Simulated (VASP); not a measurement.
# WS2 (P6_3/mmc) in VASP: a series of runs

WS2 is run at these levels: PBE+U; tasks: single point.

All numbers are computed with VASP 6.6.1; they aren't measurements. Logs are shortened: lines on timing, memory, paths and dates and some standing lists are left out, and cuts for length are marked.

## Step 1: The cell of the first run

Symmetry: P6_3/mmc, No. 194, hexagonal system. The conventional cell has a = 3.180 Å, b = 3.180 Å, c = 12.500 Å, α = 90.00°, β = 90.00°, γ = 120.00°. Within 3.2 Å of W (site symmetry -6m2) lie 6 S at 2.41 Å and 6 W at 3.18 Å. S (site symmetry 3m) has 3 W at 2.41 Å and 7 S at 3.12 to 3.18 Å within 3.2 Å.

## Step 2: Single point, PBE+U

The input, INCAR:

```
ALGO = Normal ; EDIFF = 1E-6
ENCUT = 520 ; GGA = PE
ISIF = 2 ; ISMEAR = -1
LASPH = True ; LCHARG = False
LDAU = True ; LDAUJ = 0 0
LDAUL = 2 -1 ; LDAUPRINT = 1
LDAUTYPE = 2 ; LDAUU = 2 0
LMAXMIX = 4 ; LREAL = False
LWAVE = False ; NBANDS = 35
NELM = 150 ; PREC = Accurate
SIGMA = 0.05
```

The input, KPOINTS:

```
k-points
0
Gamma
  10 10 3
```

The input, POSCAR:

```
WS2
1.0
    3.1800000000      0.0000000000      0.0000000000
   -1.5900000000      2.7539607840      0.0000000000
    0.0000000000      0.0000000000     12.5000000000
W S
2 4
Direct
    0.6666666667      0.3333333333      0.7500000000
    0.3333333333      0.6666666667      0.2500000000
    0.6666666667      0.3333333333      0.3750000000
    0.3333333333      0.6666666667      0.8750000000
    0.6666666667      0.3333333333      0.1250000000
    0.3333333333      0.6666666667      0.6250000000
```

Potentials or basis: VASP PAW PBE potentials, release 64 (W_sv, S).

On the command line:

```sh
$ cat potpaw_PBE.64/W_sv/POTCAR potpaw_PBE.64/S/POTCAR > POTCAR
$ mpirun -np 1 vasp_std > vasp.out
```

OUTCAR:

```text
EDIFF = 1E-6
   ENCUT = 520
   GGA = PE
   ISIF = 2
   ISMEAR = -1
   LASPH = True
   LREAL = False
   NELM = 150
   PREC = Accurate

 ion  position               nearest neighbor table
   1  0.667  0.333  0.750-   4 2.41   6 2.41   4 2.41   6 2.41   4 2.41   6 2.41
   2  0.333  0.667  0.250-   3 2.41   5 2.41   3 2.41   5 2.41   3 2.41   5 2.41
   3  0.667  0.333  0.375-   2 2.41   2 2.41   2 2.41
   4  0.333  0.667  0.875-   1 2.41   1 2.41   1 2.41
   5  0.667  0.333  0.125-   2 2.41   2 2.41   2 2.41
   6  0.333  0.667  0.625-   1 2.41   1 2.41   1 2.41

  LATTYP: Found a hexagonal cell.
 ALAT       =     3.1800000000
 C/A-ratio  =     3.9308176101

  Lattice vectors:

 A1 = (   3.1800000000,   0.0000000000,   0.0000000000)
 A2 = (  -1.5900000000,   2.7539607840,   0.0000000000)
 A3 = (   0.0000000000,   0.0000000000,  12.5000000000)

Analysis of symmetry for initial positions (statically):
=====================================================================
 Subroutine PRICEL returns:
 Original cell was already a primitive cell.

 Routine SETGRP: Setting up the symmetry group for a
 hexagonal supercell.

 Subroutine GETGRP returns: Found 24 space group operations
 (whereof 12 operations were pure point group operations)
 out of a pool of 24 trial point group operations.

The static configuration has the point symmetry D_3d.
 The point group associated with its full space group is D_6h.

Analysis of symmetry for dynamics (positions and initial velocities):
=====================================================================
 Subroutine PRICEL returns:
 Original cell was already a primitive cell.

 Routine SETGRP: Setting up the symmetry group for a
 hexagonal supercell.

 Subroutine GETGRP returns: Found 24 space group operations
 (whereof 12 operations were pure point group operations)
 out of a pool of 24 trial point group operations.

The dynamic configuration has the point symmetry D_3d.
 The point group associated with its full space group is D_6h.

 Subroutine INISYM returns: Found 24 space group operations
 (whereof 12 operations are pure point group operations),
 and found     1 'primitive' translations

----------------------------------------------------------------------------------------

                                     Primitive cell

  volume of cell :     109.4699

  direct lattice vectors                    reciprocal lattice vectors
     3.180000000  0.000000000  0.000000000     0.314465409  0.181556688  0.000000000
    -1.590000000  2.753960784  0.000000000     0.000000000  0.363113377  0.000000000
     0.000000000  0.000000000 12.500000000     0.000000000  0.000000000  0.080000000

  length of vectors
     3.180000000  3.180000000 12.500000000     0.363113377  0.363113377  0.080000000

  position of ions in fractional coordinates (direct lattice)
     0.666666667  0.333333333  0.750000000
     0.333333333  0.666666667  0.250000000
     0.666666667  0.333333333  0.375000000
     0.333333333  0.666666667  0.875000000
     0.666666667  0.333333333  0.125000000
     0.333333333  0.666666667  0.625000000

  ion indices of the primitive-cell ions
   primitive index   ion index
                 1           1
                 2           2
                 3           3
                 4           4
                 5           5
                 6           6

[... 106 lines left out ...]
 non-spin polarized calculation
  energy-cutoff  :      520.00
  volume of cell :      109.47
 maximum number of plane-waves:      2976
 NGX is ok and might be reduce to    24

atom =   1  type =  1  l = 2

 onsite density matrix

spin component  1

  0.3372  0.0000 -0.0000  0.0000 -0.0000
  0.0000  0.3244  0.0000 -0.0000 -0.0000
 -0.0000  0.0000  0.3632  0.0000 -0.0000
  0.0000 -0.0000  0.0000  0.3244  0.0000
 -0.0000 -0.0000 -0.0000  0.0000  0.3372

spin component  2

  0.3372  0.0000 -0.0000  0.0000 -0.0000
  0.0000  0.3244  0.0000 -0.0000 -0.0000
 -0.0000  0.0000  0.3632  0.0000 -0.0000
  0.0000 -0.0000  0.0000  0.3244  0.0000
 -0.0000 -0.0000 -0.0000  0.0000  0.3372

 occupancies and eigenvectors

  o =  0.3244  v =  0.0000 -1.0000 -0.0000 -0.0000  0.0000  0.0000  0.0000  0.0000  0.0000  0.0000      0.0000  0.0000  0.0000  0.0000  0.0000  0.0000  0.0000  0.0000  0.0000  0.0000
  o =  0.3244  v =  0.0000  0.0000  0.0000  0.0000  0.0000  0.0000 -1.0000 -0.0000 -0.0000  0.0000      0.0000  0.0000  0.0000  0.0000  0.0000  0.0000  0.0000  0.0000  0.0000  0.0000
  o =  0.3244  v =  0.0000  0.0000  0.0000 -1.0000  0.0000  0.0000  0.0000  0.0000  0.0000  0.0000      0.0000  0.0000  0.0000  0.0000  0.0000  0.0000  0.0000  0.0000  0.0000  0.0000
  o =  0.3244  v =  0.0000  0.0000  0.0000  0.0000  0.0000  0.0000  0.0000  0.0000 -1.0000  0.0000      0.0000  0.0000  0.0000  0.0000  0.0000  0.0000  0.0000  0.0000  0.0000  0.0000
  o =  0.3372  v =  0.0000  0.0000  0.0000  0.0000  0.0000 -0.9755 -0.0000 -0.0000 -0.0000 -0.2200      0.0000  0.0000  0.0000  0.0000  0.0000  0.0000  0.0000  0.0000  0.0000  0.0000
  o =  0.3372  v = -0.9755 -0.0000 -0.0000 -0.0000 -0.2200  0.0000  0.0000  0.0000  0.0000  0.0000      0.0000  0.0000  0.0000  0.0000  0.0000  0.0000  0.0000  0.0000  0.0000  0.0000
  o =  0.3372  v = -0.2200  0.0000  0.0000  0.0000  0.9755  0.0000  0.0000  0.0000  0.0000  0.0000      0.0000  0.0000  0.0000  0.0000  0.0000  0.0000  0.0000  0.0000  0.0000  0.0000
  o =  0.3372  v =  0.0000  0.0000  0.0000  0.0000  0.0000 -0.2200  0.0000  0.0000  0.0000  0.9755      0.0000  0.0000  0.0000  0.0000  0.0000  0.0000  0.0000  0.0000  0.0000  0.0000
  o =  0.3632  v =  0.0000  0.0000  0.0000  0.0000  0.0000 -0.0000 -0.0000  1.0000 -0.0000 -0.0000      0.0000  0.0000  0.0000  0.0000  0.0000  0.0000  0.0000  0.0000  0.0000  0.0000
  o =  0.3632  v = -0.0000 -0.0000  1.0000 -0.0000 -0.0000  0.0000  0.0000  0.0000  0.0000  0.0000      0.0000  0.0000  0.0000  0.0000  0.0000  0.0000  0.0000  0.0000  0.0000  0.0000

atom =   2  type =  1  l = 2

 onsite density matrix

spin component  1

  0.3372 -0.0000 -0.0000  0.0000 -0.0000
 -0.0000  0.3244 -0.0000 -0.0000 -0.0000
 -0.0000 -0.0000  0.3632  0.0000 -0.0000
  0.0000 -0.0000  0.0000  0.3244 -0.0000
 -0.0000 -0.0000 -0.0000 -0.0000  0.3372

spin component  2

  0.3372 -0.0000 -0.0000  0.0000 -0.0000
 -0.0000  0.3244 -0.0000 -0.0000 -0.0000
 -0.0000 -0.0000  0.3632  0.0000 -0.0000
  0.0000 -0.0000  0.0000  0.3244 -0.0000
 -0.0000 -0.0000 -0.0000 -0.0000  0.3372

 occupancies and eigenvectors

  o =  0.3244  v =  0.0000  1.0000 -0.0000 -0.0000 -0.0000  0.0000  0.0000  0.0000  0.0000  0.0000      0.0000  0.0000  0.0000  0.0000  0.0000  0.0000  0.0000  0.0000  0.0000  0.0000
  o =  0.3244  v =  0.0000  0.0000  0.0000  0.0000  0.0000  0.0000  1.0000 -0.0000 -0.0000 -0.0000      0.0000  0.0000  0.0000  0.0000  0.0000  0.0000  0.0000  0.0000  0.0000  0.0000
  o =  0.3244  v =  0.0000 -0.0000  0.0000 -1.0000 -0.0000  0.0000  0.0000  0.0000  0.0000  0.0000      0.0000  0.0000  0.0000  0.0000  0.0000  0.0000  0.0000  0.0000  0.0000  0.0000
  o =  0.3244  v =  0.0000  0.0000  0.0000  0.0000  0.0000  0.0000 -0.0000  0.0000 -1.0000 -0.0000      0.0000  0.0000  0.0000  0.0000  0.0000  0.0000  0.0000  0.0000  0.0000  0.0000
  o =  0.3372  v =  0.0000  0.0000  0.0000  0.0000  0.0000 -0.9993 -0.0000 -0.0000 -0.0000 -0.0363      0.0000  0.0000  0.0000  0.0000  0.0000  0.0000  0.0000  0.0000  0.0000  0.0000
  o =  0.3372  v = -0.9993 -0.0000 -0.0000 -0.0000 -0.0363  0.0000  0.0000  0.0000  0.0000  0.0000      0.0000  0.0000  0.0000  0.0000  0.0000  0.0000  0.0000  0.0000  0.0000  0.0000
  o =  0.3372  v = -0.0363  0.0000  0.0000 -0.0000  0.9993  0.0000  0.0000  0.0000  0.0000  0.0000      0.0000  0.0000  0.0000  0.0000  0.0000  0.0000  0.0000  0.0000  0.0000  0.0000
  o =  0.3372  v =  0.0000  0.0000  0.0000  0.0000  0.0000 -0.0363  0.0000  0.0000 -0.0000  0.9993      0.0000  0.0000  0.0000  0.0000  0.0000  0.0000  0.0000  0.0000  0.0000  0.0000
  o =  0.3632  v =  0.0000  0.0000  0.0000  0.0000  0.0000  0.0000 -0.0000 -1.0000 -0.0000  0.0000      0.0000  0.0000  0.0000  0.0000  0.0000  0.0000  0.0000  0.0000  0.0000  0.0000
  o =  0.3632  v =  0.0000 -0.0000 -1.0000 -0.0000  0.0000  0.0000  0.0000  0.0000  0.0000  0.0000      0.0000  0.0000  0.0000  0.0000  0.0000  0.0000  0.0000  0.0000  0.0000  0.0000

 number of electron      52.0000006 magnetization

 Free energy of the ion-electron system (eV)
  ---------------------------------------------------
  ext. energy  EPLUGINS =         0.00000000
  ---------------------------------------------------
  free energy    TOTEN  =       -42.79591350 eV

  energy without entropy =      -42.79591315  energy(sigma->0) =      -42.79591332

 E-fermi :   7.7037     XC(G=0): -10.7763

 val. band max:        7.1917592698   @ k =   0.0000   0.0000   0.0000
 cond. band min:       8.3333082836   @ k =   0.2000   0.2000   0.0000
 fundamental gap:      1.1415490138
 Fermi energy:         7.7036950479

 k-point     1 :       0.0000    0.0000    0.0000
  band No.  band energies     occupation
      1     -67.7466      2.00000
      2     -67.7466      2.00000
      3     -31.9627      2.00000
      4     -31.9627      2.00000
      5     -31.8233      2.00000
      6     -31.8233      2.00000
[... 901 lines left out ...]
     34      11.2552      0.00000
     35      12.0714      0.00000

 [... further k-points ...]

------------------------ aborting loop because EDIFF is reached ----------------------------------------

  FORCE on cell =-STRESS in cart. coord.  units (eV):
  Direction    XX          YY          ZZ          XY          YZ          ZX
  --------------------------------------------------------------------------------------
  -------------------------------------------------------------------------------------
  Total        2.1561873      2.1561873      3.5297096      0.0000000     -0.0000000      0.0000000
  in kB       31.5574709     31.5574709     51.6600326      0.0000000     -0.0000000      0.0000000
  external PRESSURE =      38.2583248 kB  Pullay stress =       0.0000000 kB

 VOLUME and BASIS-vectors are now :
 -----------------------------------------------------------------------------
  energy-cutoff  :      520.00
  volume of cell :      109.47
      direct lattice vectors                 reciprocal lattice vectors
     3.180000000  0.000000000  0.000000000     0.314465409  0.181556688  0.000000000
    -1.590000000  2.753960784  0.000000000     0.000000000  0.363113377  0.000000000
     0.000000000  0.000000000 12.500000000     0.000000000  0.000000000  0.080000000

 POSITION                                       TOTAL-FORCE (eV/Angst)
 -----------------------------------------------------------------------------------
      1.59000      0.91799      9.37500         0.000000      0.000000     -0.000000
     -0.00000      1.83597      3.12500        -0.000000     -0.000000     -0.000000
      1.59000      0.91799      4.68750         0.000000      0.000000      0.313629
     -0.00000      1.83597     10.93750         0.000000      0.000000      0.313629
      1.59000      0.91799      1.56250        -0.000000     -0.000000     -0.313629
     -0.00000      1.83597      7.81250        -0.000000      0.000000     -0.313629
 -----------------------------------------------------------------------------------
    total drift:                               -0.000000      0.000000     -0.000000

  FREE ENERGIE OF THE ION-ELECTRON SYSTEM (eV)
  ---------------------------------------------------
  free  energy   TOTEN  =       -42.7959135042 eV

  energy  without entropy=      -42.7959131452  energy(sigma->0) =      -42.79591332
```

Run time: 1.7 min. Hardware: 1 thread of Oxide Virtual Turin-like, shared host; peak memory 0.23 GiB.

What came out:

| Item | Value |
| --- | --- |
| Free energy | -42.7959 eV |
| Pressure | 3.8 GPa |
| Largest force | 0.314 eV/Å |
| Band gap on the k mesh | 1.14 eV (least direct gap 2.06 eV) |

Forces in eV/Å, atoms in the order of the input:
```
W    0.000  0.000  0.000
W    0.000  0.000  0.000
S    0.000  0.000  0.314
S    0.000  0.000  0.314
S    0.000  0.000 -0.314
S    0.000  0.000 -0.314
```

Stress tensor (GPa, compression positive):
```
3.16 0.00 0.00
0.00 3.16 0.00
0.00 0.00 5.17
```

Levels at points of the mesh, in eV from the valence-band top:
```tsv
k point	band 24	band 25	band 26	band 27	band 28	band 29
(0.00, 0.00, 0.00)	-1.61	-1.08	0.00	2.27	2.27	2.28
(0.50, 0.00, 0.00)	-1.89	-1.71	-1.53	2.27	2.31	2.59
```

Eigenvalues of the final occupation matrices:
```csv
site,spin,trace,eigenvalues
site 1 d,1,1.69,0.32 0.32 0.34 0.34 0.36
site 1 d,2,1.69,0.32 0.32 0.34 0.34 0.36
site 2 d,1,1.69,0.32 0.32 0.34 0.34 0.36
site 2 d,2,1.69,0.32 0.32 0.34 0.34 0.36
```

Caveat: the cell stands under pressure; spin-orbit coupling is left out, which moves the levels of the heavy elements; this functional lacks dispersion, which binds layers or chains, so the pressure and a relaxed spacing across them are unreliable. A k mesh can miss the band edges.

## Step 3: Single point, PBE+U

The input, INCAR:

```
SYSTEM = WS2
ALGO = Normal ; EDIFF = 1E-6
ENCUT = 520 ; GGA = PE
ISIF = 2 ; ISMEAR = -1
LASPH = .TRUE. ; LCHARG = .FALSE.
LDAU = .TRUE. ; LDAUJ = 0 0
LDAUL = 2 -1 ; LDAUPRINT = 1
LDAUTYPE = 2 ; LDAUU = 3 0
LMAXMIX = 4 ; LREAL = .FALSE.
LWAVE = .FALSE. ; NBANDS = 35
NELM = 150 ; PREC = Accurate
SIGMA = 0.05
```

The input, KPOINTS:

```
k-points
0
G
  10 10 3
  0 0 0
```

POSCAR is that of step 2.

Potentials or basis: VASP PAW PBE potentials, release 64 (W_sv, S).

On the command line:

```sh
$ cat potpaw_PBE.64/W_sv/POTCAR potpaw_PBE.64/S/POTCAR > POTCAR
$ mpirun -np 1 vasp_std > vasp.out
```

OUTCAR:

```text
SYSTEM = WS2
   EDIFF = 1E-6
   ENCUT = 520
   GGA = PE
   ISIF = 2
   ISMEAR = -1
   LASPH = .TRUE.
   LREAL = .FALSE.
   NELM = 150
   PREC = Accurate

 ion  position               nearest neighbor table
   1  0.667  0.333  0.750-   4 2.41   6 2.41   4 2.41   6 2.41   4 2.41   6 2.41
   2  0.333  0.667  0.250-   3 2.41   5 2.41   3 2.41   5 2.41   3 2.41   5 2.41
   3  0.667  0.333  0.375-   2 2.41   2 2.41   2 2.41
   4  0.333  0.667  0.875-   1 2.41   1 2.41   1 2.41
   5  0.667  0.333  0.125-   2 2.41   2 2.41   2 2.41
   6  0.333  0.667  0.625-   1 2.41   1 2.41   1 2.41
[... 1191 lines left out ...]
  -------------------------------------------------------------------------------------
  Total        2.7085787      2.7085787      4.1359258      0.0000000      0.0000000      0.0000000
  in kB       39.6421453     39.6421453     60.5324750      0.0000000      0.0000000      0.0000000
  external PRESSURE =      46.6055885 kB  Pullay stress =       0.0000000 kB

 VOLUME and BASIS-vectors are now :
 -----------------------------------------------------------------------------
  energy-cutoff  :      520.00
  volume of cell :      109.47
      direct lattice vectors                 reciprocal lattice vectors
     3.180000000  0.000000000  0.000000000     0.314465409  0.181556688  0.000000000
    -1.590000000  2.753960784  0.000000000     0.000000000  0.363113377  0.000000000
     0.000000000  0.000000000 12.500000000     0.000000000  0.000000000  0.080000000

 POSITION                                       TOTAL-FORCE (eV/Angst)
 -----------------------------------------------------------------------------------
      1.59000      0.91799      9.37500         0.000000      0.000000      0.000000
     -0.00000      1.83597      3.12500         0.000000      0.000000      0.000000
      1.59000      0.91799      4.68750        -0.000000      0.000000      0.409361
     -0.00000      1.83597     10.93750         0.000000      0.000000      0.409361
      1.59000      0.91799      1.56250        -0.000000      0.000000     -0.409361
     -0.00000      1.83597      7.81250         0.000000      0.000000     -0.409361
 -----------------------------------------------------------------------------------
    total drift:                               -0.000000      0.000000     -0.000000

  FREE ENERGIE OF THE ION-ELECTRON SYSTEM (eV)
  ---------------------------------------------------
  free  energy   TOTEN  =       -40.5678200340 eV

  energy  without entropy=      -40.5678196895  energy(sigma->0) =      -40.56781986
```

OSZICAR:

```text
N       E                     dE             d eps       ncg     rms          rms(c)
DAV:   1     0.522993099821E+03    0.52299E+03   -0.28210E+04  2128   0.147E+03
DAV:   2    -0.104115717119E+02   -0.53340E+03   -0.51535E+03  2271   0.407E+02
DAV:   3    -0.430328374624E+02   -0.32621E+02   -0.31974E+02  2471   0.967E+01
DAV:   4    -0.438152205233E+02   -0.78238E+00   -0.77933E+00  2394   0.157E+01
DAV:   5    -0.438314936309E+02   -0.16273E-01   -0.16265E-01  2403   0.240E+00    0.372E+01
DAV:   6    -0.409111321080E+02    0.29204E+01   -0.10077E+01  2222   0.213E+01    0.161E+01
DAV:   7    -0.406550257105E+02    0.25611E+00   -0.22539E+00  2126   0.771E+00    0.630E+00
DAV:   8    -0.405691463909E+02    0.85879E-01   -0.31128E-01  2320   0.367E+00    0.205E+00
DAV:   9    -0.405697670521E+02   -0.62066E-03   -0.30659E-02  2329   0.933E-01    0.104E+00
DAV:  10    -0.405681816501E+02    0.15854E-02   -0.20493E-02  2376   0.909E-01    0.297E-01
DAV:  11    -0.405678065923E+02    0.37506E-03   -0.38637E-03  2158   0.367E-01    0.166E-01
DAV:  12    -0.405677887775E+02    0.17815E-04   -0.15355E-04  2200   0.801E-02    0.516E-02
DAV:  13    -0.405678186011E+02   -0.29824E-04   -0.27127E-05  2238   0.297E-02    0.501E-02
DAV:  14    -0.405678200346E+02   -0.14335E-05   -0.13072E-05  2056   0.210E-02    0.255E-02
DAV:  15    -0.405678200340E+02    0.67848E-09   -0.21883E-06  1860   0.941E-03
   1 F= -.40567820E+02 E0= -.40567820E+02  d E =-.344454E-06
```

stdout:

```text
POSCAR found type information on POSCAR W S
 POSCAR found :  2 types and       6 ions
 scaLAPACK will be used
 LDA part: xc-table for (Slater+PW92), standard interpolation
 POSCAR, INCAR and KPOINTS ok, starting setup
 FFT: planning ... GRIDC
 FFT: planning ... GRID_SOFT
 FFT: planning ... GRID
 WAVECAR not read
 entering main loop
```

It took 87 s on 1 thread of Oxide Virtual Turin-like, shared host; peak memory 0.23 GiB.

Results:

```
Free energy            : -40.5678 eV
Pressure               : 4.7 GPa
Largest force          : 0.409 eV/Å
Band gap on the k mesh : 1.15 eV (least direct gap 2.05 eV)
```

Forces in eV/Å, atoms in the order of the input:
```
W    0.000  0.000  0.000
W    0.000  0.000  0.000
S    0.000  0.000  0.409
S    0.000  0.000  0.409
S    0.000  0.000 -0.409
S    0.000  0.000 -0.409
```

Stress tensor (GPa, compression positive):
```
3.96 0.00 0.00
0.00 3.96 0.00
0.00 0.00 6.05
```

Eigenvalues of the final occupation matrices:
```tsv
site	spin	trace	eigenvalues
site 1 d	1	1.67	0.32 0.32 0.33 0.33 0.36
site 1 d	2	1.67	0.32 0.32 0.33 0.33 0.36
site 2 d	1	1.67	0.32 0.32 0.33 0.33 0.36
site 2 d	2	1.67	0.32 0.32 0.33 0.33 0.36
```

Caveat: the cell stands under pressure; spin-orbit coupling is left out, which moves the levels of the heavy elements; this functional lacks dispersion, which binds layers or chains, so the pressure and a relaxed spacing across them are unreliable. A k mesh can miss the band edges.
